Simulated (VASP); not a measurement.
# CaO (Fm-3m) in VASP: notebook

CaO is run at these levels: PBE; tasks: single point, relaxation of cell and atoms.

All numbers are computed with VASP 6.6.1; they aren't measurements. Logs are shortened: lines on timing, memory, paths and dates and some standing lists are left out, and cuts for length are marked.

## (1) The cell of the first run

Symmetry: Fm-3m, No. 225, cubic system. The conventional cell has a = 4.780 Å, b = 4.780 Å, c = 4.780 Å, α = 90.00°, β = 90.00°, γ = 90.00°. Ca (site symmetry m-3m) has 6 O at 2.39 Å within 3.2 Å. O (site symmetry m-3m) has 6 Ca at 2.39 Å within 3.2 Å.

## (2) Single point, PBE

Input file INCAR:

```
SYSTEM = CaO
PREC = Accurate
ENCUT = 600
EDIFF = 1E-6
ISMEAR = 0
SIGMA = 0.1
LREAL = .False.
LASPH = .True.
NELM = 120
ALGO = Normal
ISIF = 2
LWAVE = .False.
LCHARG = .True.
GGA = PE
LELF = .True.
LVHAR = .True.
NBANDS = 15
GGA_COMPAT = .False.
```

Input file KPOINTS:

```
Automatic mesh
0
Gamma
  6 6 6
  0 0 0
```

Input file POSCAR:

```
CaO
1.0
    0.0000000000      2.3900000000      2.3900000000
    2.3900000000      0.0000000000      2.3900000000
    2.3900000000      2.3900000000      0.0000000000
Ca O
1 1
Direct
    0.0000000000      0.0000000000      0.0000000000
    0.5000000000      0.5000000000      0.5000000000
```

Potentials or basis: VASP PAW PBE potentials, release 64 (Ca_sv, O).

Command:

```console
$ cat potpaw_PBE.64/Ca_sv/POTCAR potpaw_PBE.64/O/POTCAR > POTCAR
$ mpirun -np 1 vasp_std > vasp.out
```

OUTCAR:

```text
SYSTEM = CaO
   PREC = Accurate
   ENCUT = 600
   EDIFF = 1E-6
   ISMEAR = 0
   LREAL = .False.
   LASPH = .True.
   NELM = 120
   ISIF = 2
   GGA = PE

 ion  position               nearest neighbor table
   1  0.000  0.000  0.000-   2 2.39   2 2.39   2 2.39   2 2.39   2 2.39   2 2.39
   2  0.500  0.500  0.500-   1 2.39   1 2.39   1 2.39   1 2.39   1 2.39   1 2.39

  LATTYP: Found a face centered cubic cell.
 ALAT       =     4.7800000000

  Lattice vectors:

 A1 = (   0.0000000000,   2.3900000000,   2.3900000000)
 A2 = (   2.3900000000,   0.0000000000,   2.3900000000)
 A3 = (   2.3900000000,   2.3900000000,   0.0000000000)

Analysis of symmetry for initial positions (statically):
=====================================================================
 Subroutine PRICEL returns:
 Original cell was already a primitive cell.

 Routine SETGRP: Setting up the symmetry group for a
 face centered cubic supercell.

 Subroutine GETGRP returns: Found 48 space group operations
 (whereof 48 operations were pure point group operations)
 out of a pool of 48 trial point group operations.

The static configuration has the point symmetry O_h .

Analysis of symmetry for dynamics (positions and initial velocities):
=====================================================================
 Subroutine PRICEL returns:
 Original cell was already a primitive cell.

 Routine SETGRP: Setting up the symmetry group for a
 face centered cubic supercell.

 Subroutine GETGRP returns: Found 48 space group operations
 (whereof 48 operations were pure point group operations)
 out of a pool of 48 trial point group operations.

The dynamic configuration has the point symmetry O_h .

 Subroutine INISYM returns: Found 48 space group operations
 (whereof 48 operations are pure point group operations),
 and found     1 'primitive' translations

----------------------------------------------------------------------------------------

                                     Primitive cell

  volume of cell :      27.3038

  direct lattice vectors                    reciprocal lattice vectors
     0.000000000  2.390000000  2.390000000    -0.209205021  0.209205021  0.209205021
     2.390000000  0.000000000  2.390000000     0.209205021 -0.209205021  0.209205021
     2.390000000  2.390000000  0.000000000     0.209205021  0.209205021 -0.209205021

  length of vectors
     3.379970414  3.379970414  3.379970414     0.362353725  0.362353725  0.362353725

  position of ions in fractional coordinates (direct lattice)
     0.000000000  0.000000000  0.000000000
     0.500000000  0.500000000  0.500000000
[... 79 lines left out ...]
   NELECT =      16.0000    total number of electrons
   NUPDOWN=      -1.0000    fix difference up-down
   EMIN   =  10.00;   EMAX   =-10.00  energy-range for DOS
   EFERMI =   0.00;   METHOD = LEGACY
   ISMEAR =     0;   SIGMA  =   0.10  broadening in eV -4-tet -1-fermi 0-gaus
   EFERMI_NEDOS =   21; number of points for ismear=-14 and -15
   IALGO  =     38    algorithm
   IMIX   =      4    mixing-type and parameters
     AMIX     =   0.40;   BMIX     =  1.00
     AMIX_MAG =   1.60;   BMIX_MAG =  1.00
  volume/ion in A,a.u.               =      13.65        92.13
  Fermi-wavevector in a.u.,A,eV,Ry     =   1.369957  2.588843 25.535171  1.876782
  Thomas-Fermi vector in A             =   2.495786
   LORBIT       =      0    0 simple, 1 ext, 2 COOP (PROOUT), +10 PAW based schemes
   GGA     = PE    functional components
   LHFCALC =     F    Hartree Fock is set to
   AEXX    =    0.0000 exact exchange contribution
   IVDW    =     0    specifies the selected vdW correction
   LEPSILON=     F    determine dielectric tensor
   LRPA    =     F    only Hartree local field effects (RPA)
 non-spin polarized calculation
 Gauss-broadening in eV      SIGMA  =   0.10
  energy-cutoff  :      600.00
  volume of cell :       27.30
 maximum number of plane-waves:       941
   NGX = 13   NGY = 13   NGZ = 13

 number of electron      15.9999997 magnetization

 Free energy of the ion-electron system (eV)
  ---------------------------------------------------
  ext. energy  EPLUGINS =         0.00000000
  ---------------------------------------------------
  free energy    TOTEN  =       -12.79385618 eV

  energy without entropy =      -12.79385618  energy(sigma->0) =      -12.79385618

 E-fermi :   2.8608     XC(G=0): -10.5560

 val. band max:        2.4436876546   @ k =   0.0000   0.0000   0.0000
 cond. band min:       6.0744330119   @ k =   0.5000   0.5000   0.0000
 fundamental gap:      3.6307453573
 Fermi energy:         2.8608235242

 k-point     1 :       0.0000    0.0000    0.0000
  band No.  band energies     occupation
      1     -35.1259      2.00000
      2     -15.8777      2.00000
      3     -15.8777      2.00000
      4     -15.8777      2.00000
      5     -13.1209      2.00000
      6       2.4437      2.00000
      7       2.4437      2.00000
      8       2.4437      2.00000
      9       7.2928      0.00000
     10       8.7097      0.00000
     11       8.7097      0.00000
     12       8.7097      0.00000
     13      10.2426      0.00000
     14      10.2426      0.00000
[... 257 lines left out ...]
      2     -16.4172      2.00000
      3     -16.2879      2.00000
      4     -16.2193      2.00000
      5     -12.5638      2.00000
      6       1.2356      2.00000
      7       1.3511      2.00000
      8       1.6339      2.00000
      9       7.4914      0.00000
     10      10.1918      0.00000
     11      10.8980      0.00000
     12      12.0943      0.00000
     13      12.2616      0.00000
     14      15.5430      0.00000
     15      16.3184      0.00000

------------------------ aborting loop because EDIFF is reached ----------------------------------------

  FORCE on cell =-STRESS in cart. coord.  units (eV):
  Direction    XX          YY          ZZ          XY          YZ          ZX
  --------------------------------------------------------------------------------------
  -------------------------------------------------------------------------------------
  Total        0.6967346      0.6967346      0.6967346     -0.0000000      0.0000000      0.0000000
  in kB       40.8840818     40.8840818     40.8840818     -0.0000000      0.0000000      0.0000000
  external PRESSURE =      40.8840818 kB  Pullay stress =       0.0000000 kB

 VOLUME and BASIS-vectors are now :
 -----------------------------------------------------------------------------
  energy-cutoff  :      600.00
  volume of cell :       27.30
      direct lattice vectors                 reciprocal lattice vectors
     0.000000000  2.390000000  2.390000000    -0.209205021  0.209205021  0.209205021
     2.390000000  0.000000000  2.390000000     0.209205021 -0.209205021  0.209205021
     2.390000000  2.390000000  0.000000000     0.209205021  0.209205021 -0.209205021

 POSITION                                       TOTAL-FORCE (eV/Angst)
 -----------------------------------------------------------------------------------
      0.00000      0.00000      0.00000         0.000000     -0.000000     -0.000000
      2.39000      2.39000      2.39000        -0.000000      0.000000      0.000000
 -----------------------------------------------------------------------------------
    total drift:                                0.000000      0.000000      0.000000

  FREE ENERGIE OF THE ION-ELECTRON SYSTEM (eV)
  ---------------------------------------------------
  free  energy   TOTEN  =       -12.7938561783 eV

  energy  without entropy=      -12.7938561782  energy(sigma->0) =      -12.79385618
```

OSZICAR:

```text
N       E                     dE             d eps       ncg     rms          rms(c)
DAV:   1     0.141100573224E+03    0.14110E+03   -0.93020E+03   480   0.123E+03
DAV:   2    -0.872244905628E+01   -0.14982E+03   -0.13968E+03   613   0.309E+02
DAV:   3    -0.143692228050E+02   -0.56468E+01   -0.56193E+01   571   0.629E+01
DAV:   4    -0.145051049811E+02   -0.13588E+00   -0.13581E+00   702   0.915E+00
DAV:   5    -0.145066516106E+02   -0.15466E-02   -0.15466E-02   551   0.807E-01    0.856E+00
DAV:   6    -0.128658803915E+02    0.16408E+01   -0.50240E+00   551   0.220E+01    0.354E+00
DAV:   7    -0.127973712422E+02    0.68509E-01   -0.40910E-01   557   0.665E+00    0.180E+00
DAV:   8    -0.127949589655E+02    0.24123E-02   -0.77428E-02   620   0.299E+00    0.435E-01
DAV:   9    -0.127932244553E+02    0.17345E-02   -0.52279E-03   480   0.609E-01    0.110E-01
DAV:  10    -0.127938822391E+02   -0.65778E-03   -0.77165E-04   586   0.252E-01    0.411E-02
DAV:  11    -0.127938569166E+02    0.25322E-04   -0.59583E-05   578   0.892E-02    0.847E-03
DAV:  12    -0.127938561783E+02    0.73838E-06   -0.77260E-06   543   0.270E-02
   1 F= -.12793856E+02 E0= -.12793856E+02  d E =-.217403E-10
```

stdout:

```text
POSCAR found type information on POSCAR CaO
 POSCAR found :  2 types and       2 ions
 scaLAPACK will be used
 LDA part: xc-table for (Slater+PW92), standard interpolation
 POSCAR, INCAR and KPOINTS ok, starting setup
 FFT: planning ... GRIDC
 FFT: planning ... GRID_SOFT
 FFT: planning ... GRID
 WAVECAR not read
 entering main loop
```

Wall time 9.3 s (1 thread of Intel Xeon 8481C, shared host); peak memory 0.16 GiB.

What came out:

- Free energy: -12.7939 eV
- Pressure: 4.1 GPa
- Band gap on the k mesh: 3.63 eV (least direct gap 4.00 eV)

Caveat: the cell stands under pressure. A k mesh can miss the band edges.

## (3) Relaxation of cell and atoms, PBE

Input file INCAR:

```
PREC = Accurate
ENCUT = 600
EDIFF = 1E-7
ISMEAR = 0
SIGMA = 0.02
LREAL = F
LASPH = T
NELM = 120
ALGO = Normal
ISIF = 3
LWAVE = F
LCHARG = F
GGA = PE
IBRION = 2
NSW = 100
EDIFFG = -0.002
GGA_COMPAT = F
NELMIN = 4
```

Input file KPOINTS:

```
Automatic mesh
0
Gamma
  8 8 8
```

POSCAR is that of step 2.

Potentials or basis: VASP PAW PBE potentials, release 64 (Ca_sv, O).

Command:

```console
$ cat potpaw_PBE.64/Ca_sv/POTCAR potpaw_PBE.64/O/POTCAR > POTCAR
$ mpirun -np 1 vasp_std > vasp.out
```

OUTCAR:

```text
PREC = Accurate
   ENCUT = 600
   EDIFF = 1E-7
   ISMEAR = 0
   LREAL = F
   LASPH = T
   NELM = 120
   ISIF = 3
   GGA = PE
   IBRION = 2
   NSW = 100
   EDIFFG = -0.002
   NELMIN = 4

 ion  position               nearest neighbor table
   1  0.000  0.000  0.000-   2 2.39   2 2.39   2 2.39   2 2.39   2 2.39   2 2.39
   2  0.500  0.500  0.500-   1 2.39   1 2.39   1 2.39   1 2.39   1 2.39   1 2.39

  LATTYP: Found a face centered cubic cell.
 ALAT       =     4.7800000000

  Lattice vectors:

 A1 = (   0.0000000000,   2.3900000000,   2.3900000000)
 A2 = (   2.3900000000,   0.0000000000,   2.3900000000)
 A3 = (   2.3900000000,   2.3900000000,   0.0000000000)

Analysis of symmetry for initial positions (statically):
=====================================================================
 Subroutine PRICEL returns:
 Original cell was already a primitive cell.

 Routine SETGRP: Setting up the symmetry group for a
 face centered cubic supercell.

 Subroutine GETGRP returns: Found 48 space group operations
 (whereof 48 operations were pure point group operations)
 out of a pool of 48 trial point group operations.

The static configuration has the point symmetry O_h .

Analysis of symmetry for dynamics (positions and initial velocities):
=====================================================================
 Subroutine PRICEL returns:
[... 230 lines left out ...]
 number of electron      16.0000000 magnetization

 Free energy of the ion-electron system (eV)
  ---------------------------------------------------
  ext. energy  EPLUGINS =         0.00000000
  ---------------------------------------------------
  free energy    TOTEN  =       -12.80644662 eV

  energy without entropy =      -12.80644662  energy(sigma->0) =      -12.80644662

 E-fermi :   2.4471     XC(G=0): -10.3803

 val. band max:        2.2381072771   @ k =   0.0000   0.0000   0.0000
 cond. band min:       5.8797238341   @ k =   0.5000   0.5000   0.0000
 fundamental gap:      3.6416165570
 Fermi energy:         2.4471130189

 k-point     1 :       0.0000    0.0000    0.0000
  band No.  band energies     occupation
      1     -35.4782      2.00000
      2     -16.2561      2.00000
      3     -16.2561      2.00000
      4     -16.2561      2.00000
      5     -13.2568      2.00000
      6       2.2381      2.00000
      7       2.2381      2.00000
      8       2.2381      2.00000
      9       6.7948      0.00000
     10       8.4160      0.00000
     11       8.4160      0.00000
     12       8.4160      0.00000
[... 331 lines left out ...]
 k-point    24 :      -0.3750    0.2500    0.1250
  band No.  band energies     occupation
      1     -35.3696      2.00000
      2     -17.0751      2.00000
      3     -16.4796      2.00000
      4     -16.3737      2.00000
      5     -12.3976      2.00000
      6       0.2183      2.00000
      7       1.1294      2.00000
      8       1.2096      2.00000
      9       8.9101      0.00000
     10       8.9891      0.00000
     11      10.8806      0.00000
     12      11.0293      0.00000

 [... further k-points ...]

------------------------ aborting loop because EDIFF is reached ----------------------------------------

  FORCE on cell =-STRESS in cart. coord.  units (eV):
  Direction    XX          YY          ZZ          XY          YZ          ZX
  --------------------------------------------------------------------------------------
  -------------------------------------------------------------------------------------
  Total        0.0012578      0.0012578      0.0012578     -0.0000000      0.0000000      0.0000000
  in kB        0.0711863      0.0711863      0.0711863     -0.0000000      0.0000000      0.0000000
  external PRESSURE =       0.0711863 kB  Pullay stress =       0.0000000 kB
[... 17 lines left out ...]
  FREE ENERGIE OF THE ION-ELECTRON SYSTEM (eV)
  ---------------------------------------------------
  free  energy   TOTEN  =       -12.8064466162 eV

  energy  without entropy=      -12.8064466162  energy(sigma->0) =      -12.80644662

 reached required accuracy - stopping structural energy minimisation
```

OSZICAR:

```text
N       E                     dE             d eps       ncg     rms          rms(c)
DAV:   1     0.142167685148E+03    0.14217E+03   -0.94658E+03   696   0.152E+03
DAV:   2    -0.734701707504E+01   -0.14951E+03   -0.14039E+03   812   0.357E+02
DAV:   3    -0.142624792923E+02   -0.69155E+01   -0.68571E+01   888   0.816E+01
[... 32 lines left out ...]
DAV:   6    -0.128064343218E+02   -0.17139E-03   -0.19348E-04  1112   0.800E-02    0.176E-02
DAV:   7    -0.128064475899E+02   -0.13268E-04   -0.12304E-05  1156   0.335E-02    0.365E-03
DAV:   8    -0.128064467880E+02    0.80182E-06   -0.68081E-07  1060   0.565E-03    0.568E-04
DAV:   9    -0.128064466081E+02    0.17989E-06   -0.35414E-08   436   0.150E-03    0.154E-04
DAV:  10    -0.128064466162E+02   -0.80499E-08   -0.19324E-08   352   0.105E-03
   3 F= -.12806447E+02 E0= -.12806447E+02  d E =-.125007E-01
```

CONTCAR:

```text
CaO
   1.00000000000000
     0.0000000000000000    2.4189673501464557    2.4189673501464557
     2.4189673501464557    0.0000000000000000    2.4189673501464557
     2.4189673501464557    2.4189673501464557   -0.0000000000000000
  Ca              O
     1     1
Direct
     0.0000000000000000    0.0000000000000000    0.0000000000000000
     0.5000000000000000    0.5000000000000000    0.5000000000000000

  0.00000000E+00  0.00000000E+00  0.00000000E+00
  0.00000000E+00  0.00000000E+00  0.00000000E+00
```

Run time: 24 s. Hardware: 1 thread of Intel Xeon 8481C, shared host; peak memory 0.17 GiB.

What came out:

```
Free energy                           : -12.8064 eV
Relaxed volume                        : 14.15 Å³/atom
Relaxed cell                          : a = 3.421 Å, b = 3.421 Å, c = 3.421 Å, α = 60.00°, β = 60.00°, γ = 60.00°
Space group after relaxing (to 0.1 Å) : Fm-3m (No. 225)
Energy gained by relaxing             : 6.3 meV/atom
Ionic steps                           : 3
Pressure after relaxing               : 0.0 GPa
Band gap on the k mesh                : 3.64 eV (least direct gap 4.02 eV)
```

The path:
```tsv
step	energy change (eV)	largest force (eV/Å)	pressure (GPa)	volume (Å³)
1	0.0000	0.0000	4.12	27.30
2	-0.0107	0.0000	-1.44	28.71
3	-0.0125	0.0000	0.01	28.31
```

Final structure:
```cif
data_structure
_symmetry_space_group_name_H-M 'P 1'
_symmetry_Int_Tables_number 1
_cell_length_a 3.4209
_cell_length_b 3.4209
_cell_length_c 3.4209
_cell_angle_alpha 60.000
_cell_angle_beta 60.000
_cell_angle_gamma 60.000
_cell_volume 28.31
loop_
_atom_site_label
_atom_site_type_symbol
_atom_site_fract_x
_atom_site_fract_y
_atom_site_fract_z
_atom_site_occupancy
Ca1 Ca 0.00000 0.00000 0.00000 1
O1 O 0.50000 0.50000 0.50000 1
```

## (4) Single point, PBE

This run uses another cell than the first one, of 14.09 Å³/atom.

Input file INCAR:

```
SYSTEM = CaO
ALGO = Normal
EDIFF = 1E-6
ENCUT = 600
GGA = PE
GGA_COMPAT = .False.
ISIF = 2
ISMEAR = 0
LASPH = .True.
LCHARG = .False.
LREAL = .False.
LWAVE = .False.
NBANDS = 15
NELM = 120
PREC = Accurate
SIGMA = 0.02
```

Input file KPOINTS:

```
k-points
0
Gamma
  8 8 8
  0 0 0
```

Input file POSCAR:

```
CaO
1.0
    0.0000000000      2.4153651188      2.4153651188
    2.4153651188      0.0000000000      2.4153651188
    2.4153651188      2.4153651188      0.0000000000
Ca O
1 1
Direct
    0.0000000000      0.0000000000      0.0000000000
    0.5000000000      0.5000000000      0.5000000000
```

Command:

```console
$ cat potpaw_PBE.64/Ca_sv/POTCAR potpaw_PBE.64/O/POTCAR > POTCAR
$ mpirun -np 1 vasp_std > vasp.out
```

Wall time 10 s (1 thread of Intel Xeon 8481C, shared host); peak memory 0.16 GiB.

Results (log left out):

```
Free energy            : -12.8076 eV
Pressure               : 0.4 GPa
Band gap on the k mesh : 3.64 eV (least direct gap 4.02 eV)
```

Levels at points of the mesh, in eV from the valence-band top:
```csv
k point,band 6,band 7,band 8,band 9,band 10,band 11
"(0.00, 0.00, 0.00)",0.00,0.00,0.00,4.59,6.19,6.19
"(0.50, 0.00, 0.00)",-2.60,-1.17,-1.17,6.98,8.27,8.27
"(0.50, 0.50, 0.00)",-1.31,-0.38,-0.38,3.64,7.93,8.81
```

## (5) Summary

```csv
task,cell,k mesh,smearing,gap on the mesh (eV),pressure (GPa)
single point,"a = 3.380 Å, angles 60.0°, 2 atoms",6 × 6 × 6,gaussian 0.1 eV,3.63,4.1
relaxation of cell and atoms,"relaxed from a = 3.380 Å, angles 60.0°, 2 atoms",8 × 8 × 8,gaussian 0.02 eV,3.64,0.0
single point,"a = 3.416 Å, angles 60.0°, 2 atoms",8 × 8 × 8,gaussian 0.02 eV,3.64,0.4
```

Alike in all rows: level PBE; potentials or basis VASP PAW PBE potentials, release 64 (Ca_sv, O); no spin polarisation; cutoff (eV) 600.

Caveats: the cell stands under pressure (at least some runs).

Total energies depend on the potentials used, so only differences within one code and one set of settings carry meaning.
